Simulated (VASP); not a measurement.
Here is a VASP 6.6.1 calculation.

File POSCAR:

```
Zn
1.0
    2.5548326712      0.0000000000      0.0000000000
   -1.2774163356      2.2125499957      0.0000000000
    0.0000000000      0.0000000000     16.0000000000
Zn
1
Direct
    0.0000000000      0.0000000000      0.5000000000
```

File INCAR.step1:

```
SYSTEM = Zn
  ALGO = Normal
  DIPOL = 0.5 0.5 0.500
  EDIFF = 1E-5
  ENCUT = 440
  GGA = PE
  GGA_COMPAT = .False.
  IDIPOL = 3
  ISMEAR = -1
  LASPH = .True.
  LCHARG = .False.
  LDIPOL = .True.
  LREAL = .False.
  LWAVE = .True.
  NBANDS = 12
  NELM = 120
  NELMDL = -8
  PREC = Accurate
  SIGMA = 0.03
```

The input INCAR.step2:

```
SYSTEM = Zn
  ALGO = Normal
  DIPOL = 0.5 0.5 0.500
  EDIFF = 1E-6
  ENCUT = 440
  GGA_COMPAT = .False.
  IDIPOL = 3
  ISIF = 2
  ISMEAR = -1
  ISTART = 1
  IVDW = 13
  LASPH = .True.
  LCHARG = .True.
  LDIPOL = .True.
  LELF = .True.
  LMIXTAU = .True.
  LREAL = .False.
  LVACPOTAV = .True.
  LVHAR = .True.
  LWAVE = .False.
  METAGGA = R2SCAN
  NBANDS = 12
  NELM = 120
  PREC = Accurate
  SIGMA = 0.03
  VDW_A1 = 0.51559235
  VDW_A2 = 5.77342911
  VDW_S6 = 1.0
  VDW_S8 = 0.6018749
```

The input KPOINTS:

```
k-points
0
Gamma
  15 15 1
  0 0 0
```

Potentials or basis: VASP PAW PBE potentials, release 64 (Zn).

Command:

```sh
$ cat potpaw_PBE.64/Zn/POTCAR > POTCAR
$ cp INCAR.step1 INCAR
$ mpirun -np 1 vasp_std > vasp.out
$ cp INCAR.step2 INCAR
$ mpirun -np 1 vasp_std > vasp.out
```

Question: Estimate the dispersion energy per atom.

Answer: -0.037 eV.

Question: Predict the band gap on the k mesh.

Answer: Zero (band 6 reaches 0.10 eV, above the bottom of band 7 at -3.97 eV).

The r2SCAN+D4 single point behind this took 67 s (wall time) on one MPI rank of Intel Xeon 6975P-C (Granite Rapids). The host was shared with other jobs.
